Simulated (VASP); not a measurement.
Runs of VASP 6.6.1 on H. The structure is that of space group Fm-3m (No. 225), or close to it. The cells are those of the table. 

| task | level | cell | k mesh | cutoff (eV) | gap on the mesh (eV) | pressure (GPa) |
| --- | --- | --- | --- | --- | --- | --- |
| single point | PBE | a = 1.636 Å, angles 60.0°, 1 atom | 20 × 20 × 20 | 520 | none | (b) |
| single point | PBE | a = 1.593 Å, angles 60.0°, 1 atom | 20 × 20 × 20 | 520 | none | 3.9 |
| electric field gradients | PBE | a = 1.625 Å, angles 60.0°, 1 atom | 20 × 20 × 20 | 520 | none | -2.8 |
| single point | PBE | a = 1.615 Å, angles 60.0°, 1 atom | 20 × 20 × 20 | 520 | none | -0.7 |
| relaxation of cell and atoms | PBE | relaxed from a = 2.506 Å, angles 60.0°, 1 atom | 20 × 20 × 20 | 600 | none | -0.1 |
| electric field gradients | PBE | a = 1.604 Å, angles 60.0°, 1 atom | 20 × 20 × 20 | 520 | none | (a) |
| electric field gradients | PBE | a = 1.615 Å, angles 60.0°, 1 atom | 20 × 20 × 20 | 520 | none | -0.7 |
| single point | revPBE+D3(BJ) | a = 1.593 Å, angles 60.0°, 1 atom | 25 × 25 × 25 | 520 | none | -19.1 |

Alike in all rows: potentials or basis VASP PAW PBE potentials, release 64 (H); no spin polarisation; smearing fermi-dirac 0.05 eV.

Question: Fill in the values left out.

Answer: (a) 1.5; (b) -4.7.

Caveats: three body term missing (some runs); the PAW data sets were made with another functional, which shifts forces and pressure a little (some runs); pairwise dispersion overbinds metals, which lowers pressure and volume (some runs).

A gap of «none» marks levels without a gap at the run's occupations.

Time and hardware: 8 timed runs behind this took 1.6 to 23 s of wall time each (median 2.2 s), on one MPI rank of Intel Xeon 6975P-C. For example: PBE single point (3 runs), 1.6 to 2.2 s each; revPBE+D3(BJ) single point, 2.6 s; PBE cell relaxation, 23 s. Launch command: `mpirun -np 1 vasp_std > vasp.out`. Each time covers all that its run computed. The hosts were shared, so the times are rough.
